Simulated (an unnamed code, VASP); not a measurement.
# Si2W in VASP and in the unnamed code

Contents of INCAR:

```
SYSTEM = Si2W
PREC = Accurate
ENCUT = 520
EDIFF = 1E-6
ISMEAR = 0
SIGMA = 0.03
LREAL = .False.
LASPH = .True.
NELM = 60
ALGO = Normal
ISIF = 2
LWAVE = .False.
LCHARG = .False.
NBANDS = 43
```

The input KPOINTS:

```
regular mesh
0
Gamma
  9 9 6
  0 0 0
```

The input POSCAR:

```
Si2W
1.0
    4.4362922824      0.0000000000      0.0000000000
   -2.2181461412      3.8419418152      0.0000000000
    0.0000000000      0.0000000000      6.9126306345
Si W
6 3
Direct
    0.8572664714      0.7145329428      0.5000000000
    0.1427335286      0.8572664714      0.8333333333
    0.7145329428      0.8572664714      0.1666666667
    0.1427335286      0.2854670572      0.5000000000
    0.8572664714      0.1427335286      0.8333333333
    0.2854670572      0.1427335286      0.1666666667
    0.0000000000      0.5000000000      0.1666666667
    0.5000000000      0.5000000000      0.8333333333
    0.5000000000      0.0000000000      0.5000000000
```

Input for the unnamed code:

```yaml
crystal:
  lattice:
    - [4.4362922824, 0.0, 0.0]
    - [-2.2181461412, 3.8419418152, 0.0]
    - [0.0, 0.0, 6.9126306345]
  atoms:
    - { symbol: Si, position: [0.8572664714, 0.7145329428, 0.5] }
    - { symbol: Si, position: [0.1427335286, 0.8572664714, 0.8333333333] }
    - { symbol: Si, position: [0.7145329428, 0.8572664714, 0.1666666667] }
    - { symbol: Si, position: [0.1427335286, 0.2854670572, 0.5] }
    - { symbol: Si, position: [0.8572664714, 0.1427335286, 0.8333333333] }
    - { symbol: Si, position: [0.2854670572, 0.1427335286, 0.1666666667] }
    - { symbol: W, position: [0.0, 0.5, 0.1666666667] }
    - { symbol: W, position: [0.5, 0.5, 0.8333333333] }
    - { symbol: W, position: [0.5, 0.0, 0.5] }
basis:
  ecutwfc: 420
kpoints:
  mp_grid: { grid: [9, 9, 6] }
hamiltonian:
  xc: lda
  pseudopotentials: { kind: paw, paw: { folder: soft_1 } }
scf:
  occupations: { method: gaussian, width: 0.03 }
output:
  forces: true
  stress: true
  eigenvalues: true
```

Alike in both runs: task single point; functional LDA; k mesh 9 × 9 × 6; occupations gaussian, width 0.03 eV; no spin polarisation.

```csv
,VASP,unnamed code
version,VASP 6.6.1,unnamed code
potentials or method,"VASP PAW LDA potentials, release 64 (Si, W_sv), cutoff 520 eV","scalar-relativistic, plane waves, PAW"
valence electrons in the cell,66,66
```

```csv
,VASP,unnamed code,unnamed code less VASP
gap on the k mesh at the Fermi level (eV),none,none,-
pressure (GPa),7.8,7.1,-0.69
"traceless stress, the component that is largest in VASP (GPa)",-19.95,-19.74,+0.208
rms of the force components (eV/Å),2.117,2.118,+0.0012
```

LDA's correlation is that of Perdew and Zunger in VASP and of Perdew and Wang (1992) in the unnamed code. Atom by atom the forces differ by 0.001 eV/Å (rms over components). A gap of «none» marks a metal or a gap that the smearing closes.

Spin-orbit coupling is off throughout.

Cost of the runs:

- unnamed code: 11 s of wall time on 4 threads of an Arm Neoverse N1, started by `dft run input.yaml --threads 4 --pin off --max-ram 8192MiB --backend cpu --events-out ev --progress --plain --runs-dir out`.

Each time is that of a single run on a shared host, so it is rough. A run may also have computed things that aren't shown. The unnamed code was a development build. These times show the scale of the cost.
